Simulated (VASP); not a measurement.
# GaN (P6_3mc) in VASP: a series of runs, part 2 of 2

VASP 6.6.1.

## (4) Single point, r2SCAN

POSCAR reads:

```
GaN
1.0
    3.2186213459      0.0000000000      0.0000000000
   -1.6093106730      2.7874078507      0.0000000000
    0.0000000000      0.0000000000      5.2435339944
Ga N
2 2
Direct
    0.6666666667      0.3333333333      0.4991368701
    0.3333333333      0.6666666667      0.9991368701
    0.6666666667      0.3333333333      0.8758631301
    0.3333333333      0.6666666667      0.3758631300
```

INCAR.step1 reads:

```
ALGO = Normal
EDIFF = 1E-5
ENCUT = 660
GGA = PE
GGA_COMPAT = F
ISMEAR = -1
LASPH = T
LCHARG = F
LREAL = F
LWAVE = T
NBANDS = 26
NELM = 120
PREC = Accurate
SIGMA = 0.01
```

INCAR.step2 reads:

```
ALGO = Normal
EDIFF = 1E-6
ENCUT = 660
GGA_COMPAT = F
ISIF = 2
ISMEAR = -1
ISTART = 1
LASPH = T
LCHARG = T
LELF = T
LMIXTAU = T
LREAL = F
LVHAR = T
LWAVE = F
METAGGA = R2SCAN
NBANDS = 26
NELM = 120
PREC = Accurate
SIGMA = 0.01
```

KPOINTS reads:

```
k-points
0
Gamma
  10 10 5
```

Potentials or basis: VASP PAW PBE potentials, release 64 (Ga_d, N).

Launch:

```
> cat potpaw_PBE.64/Ga_d/POTCAR potpaw_PBE.64/N/POTCAR > POTCAR
> cp INCAR.step1 INCAR
> mpirun -np 1 vasp_std > vasp.out
> cp INCAR.step2 INCAR
> mpirun -np 1 vasp_std > vasp.out
```

OUTCAR:

```text
EDIFF = 1E-6
   ENCUT = 660
   ISIF = 2
   ISMEAR = -1
   ISTART = 1
   LASPH = T
   LREAL = F
   METAGGA = R2SCAN
   NELM = 120
   PREC = Accurate

 ion  position               nearest neighbor table
   1  0.667  0.333  0.499-   4 1.97   4 1.97   4 1.97   3 1.98
   2  0.333  0.667  0.999-   3 1.97   3 1.97   3 1.97   4 1.98
   3  0.667  0.333  0.876-   2 1.97   2 1.97   2 1.97   1 1.98
   4  0.333  0.667  0.376-   1 1.97   1 1.97   1 1.97   2 1.98

  LATTYP: Found a hexagonal cell.
 ALAT       =     3.2186213459
 C/A-ratio  =     1.6291242215

  Lattice vectors:

 A1 = (   3.2186213459,   0.0000000000,   0.0000000000)
 A2 = (  -1.6093106730,   2.7874078507,   0.0000000000)
 A3 = (   0.0000000000,   0.0000000000,   5.2435339944)

Analysis of symmetry for initial positions (statically):
=====================================================================
 Subroutine PRICEL returns:
 Original cell was already a primitive cell.

 Routine SETGRP: Setting up the symmetry group for a
 hexagonal supercell.

 Subroutine GETGRP returns: Found 12 space group operations
 (whereof  6 operations were pure point group operations)
 out of a pool of 24 trial point group operations.

The static configuration has the point symmetry C_3v.
 The point group associated with its full space group is C_6v.

Analysis of symmetry for dynamics (positions and initial velocities):
=====================================================================
 Subroutine PRICEL returns:
 Original cell was already a primitive cell.

 Routine SETGRP: Setting up the symmetry group for a
 hexagonal supercell.

 Subroutine GETGRP returns: Found 12 space group operations
 (whereof  6 operations were pure point group operations)
 out of a pool of 24 trial point group operations.
[... 120 lines left out ...]
   EFERMI =   0.00;   METHOD = LEGACY
   ISMEAR =    -1;   SIGMA  =   0.01  broadening in eV -4-tet -1-fermi 0-gaus
   EFERMI_NEDOS =   21; number of points for ismear=-14 and -15
   IALGO  =     38    algorithm
   IMIX   =      4    mixing-type and parameters
     AMIX     =   0.40;   BMIX     =  1.00
     AMIX_MAG =   1.60;   BMIX_MAG =  1.00
  volume/ion in A,a.u.               =      11.76        79.37
  Fermi-wavevector in a.u.,A,eV,Ry     =   1.497422  2.829717 30.507965  2.242272
  Thomas-Fermi vector in A             =   2.609312
   LORBIT       =      0    0 simple, 1 ext, 2 COOP (PROOUT), +10 PAW based schemes
   METAGGA = R2SCAN    functional components
   LHFCALC =     F    Hartree Fock is set to
   AEXX    =    0.0000 exact exchange contribution
   IVDW    =     0    specifies the selected vdW correction
   LEPSILON=     F    determine dielectric tensor
   LRPA    =     F    only Hartree local field effects (RPA)
 non-spin polarized calculation
  energy-cutoff  :      660.00
  volume of cell :       47.04
 maximum number of plane-waves:      1834
 NGX is ok and might be reduce to    28

 number of electron      36.0000000 magnetization

 Free energy of the ion-electron system (eV)
  ---------------------------------------------------
  ext. energy  EPLUGINS =         0.00000000
  ---------------------------------------------------
  free energy    TOTEN  =       -43.80258913 eV

  energy without entropy =      -43.80258913  energy(sigma->0) =      -43.80258913

 E-fermi :   5.0143     XC(G=0): -12.4661

 val. band max:        4.7418003337   @ k =   0.0000   0.0000   0.0000
 cond. band min:       6.8501596155   @ k =   0.0000   0.0000   0.0000
 fundamental gap:      2.1083592818
 Fermi energy:         5.0142555229

 k-point     1 :       0.0000    0.0000    0.0000
  band No.  band energies     occupation
      1     -11.7856      2.00000
      2     -10.8831      2.00000
      3      -9.0705      2.00000
      4      -9.0562      2.00000
      5      -9.0562      2.00000
      6      -8.9946      2.00000
[... 685 lines left out ...]
     25      17.2133      0.00000
     26      18.6557      0.00000

 [... further k-points ...]

------------------------ aborting loop because EDIFF is reached ----------------------------------------

  FORCE on cell =-STRESS in cart. coord.  units (eV):
  Direction    XX          YY          ZZ          XY          YZ          ZX
  --------------------------------------------------------------------------------------
  -------------------------------------------------------------------------------------
  Total       -1.5219066     -1.5219066     -1.5306729      0.0000000      0.0000000      0.0000000
  in kB      -51.8327298    -51.8327297    -52.1312900      0.0000000      0.0000000      0.0000000
  external PRESSURE =     -51.9322498 kB  Pullay stress =       0.0000000 kB

 VOLUME and BASIS-vectors are now :
 -----------------------------------------------------------------------------
  energy-cutoff  :      660.00
  volume of cell :       47.04
      direct lattice vectors                 reciprocal lattice vectors
     3.218621346  0.000000000  0.000000000     0.310692030  0.179378127  0.000000000
    -1.609310673  2.787407851  0.000000000     0.000000000  0.358756254  0.000000000
     0.000000000  0.000000000  5.243533994     0.000000000  0.000000000  0.190711074

 POSITION                                       TOTAL-FORCE (eV/Angst)
 -----------------------------------------------------------------------------------
      1.60931      0.92914      2.61724        -0.000000      0.000000     -0.003545
     -0.00000      1.85827      5.23901         0.000000     -0.000000     -0.003545
      1.60931      0.92914      4.59262        -0.000000      0.000000      0.003545
     -0.00000      1.85827      1.97085        -0.000000      0.000000      0.003545
 -----------------------------------------------------------------------------------
    total drift:                                0.000001      0.000002     -0.011533

  FREE ENERGIE OF THE ION-ELECTRON SYSTEM (eV)
  ---------------------------------------------------
  free  energy   TOTEN  =       -43.8025891336 eV

  energy  without entropy=      -43.8025891336  energy(sigma->0) =      -43.80258913
```

Run time: 11 min. Hardware: 1 thread of AMD EPYC, shared host; peak memory 0.2 GiB.

What came out:

| Quantity | Value |
| --- | --- |
| Free energy | -43.8026 eV |
| Pressure | -5.2 GPa |
| Largest force | 0.004 eV/Å |
| Band gap on the k mesh | 2.11 eV |

Forces on the atoms (eV/Å):
```
Ga   0.000  0.000 -0.004
Ga   0.000  0.000 -0.004
N    0.000  0.000  0.004
N    0.000  0.000  0.004
```

Levels at points of the mesh, in eV from the valence-band top:
```tsv
k point	band 16	band 17	band 18	band 19	band 20	band 21
(0.00, 0.00, 0.00)	-0.04	0.00	0.00	2.11	4.59	9.75
(0.50, 0.00, 0.00)	-2.72	-2.14	-0.99	5.48	5.91	6.45
```

Caveat: the cell stands under tension; the PAW data sets were made with another functional, which shifts forces and pressure a little.

## (5) Summary

| level | cutoff (eV) | smearing | gap on the mesh (eV) | pressure (GPa) |
| --- | --- | --- | --- | --- |
| PBE | 600 | gaussian 0.01 eV | 1.71 | -0.1 |
| PBE | 600 | fermi-dirac 0.01 eV | 1.71 | -0.1 |
| r2SCAN | 660 | fermi-dirac 0.01 eV | 2.11 | -5.2 |

Alike in all rows: task single point; potentials or basis VASP PAW PBE potentials, release 64 (Ga_d, N); no spin polarisation; cell as given; k mesh 10 × 10 × 5.

On the cell as given the gap runs from 1.71 eV (PBE) to 2.11 eV (r2SCAN). The pressure there spans -5.2 GPa (r2SCAN) to -0.1 GPa (PBE); a positive pressure means that this level wants a larger cell, a negative one a smaller.

Caveats: the cell stands under tension (at least some runs); the PAW data sets were made with another functional, which shifts forces and pressure a little (at least some runs).

Total energies depend on the potentials used, so only differences within one code and one set of settings carry meaning.
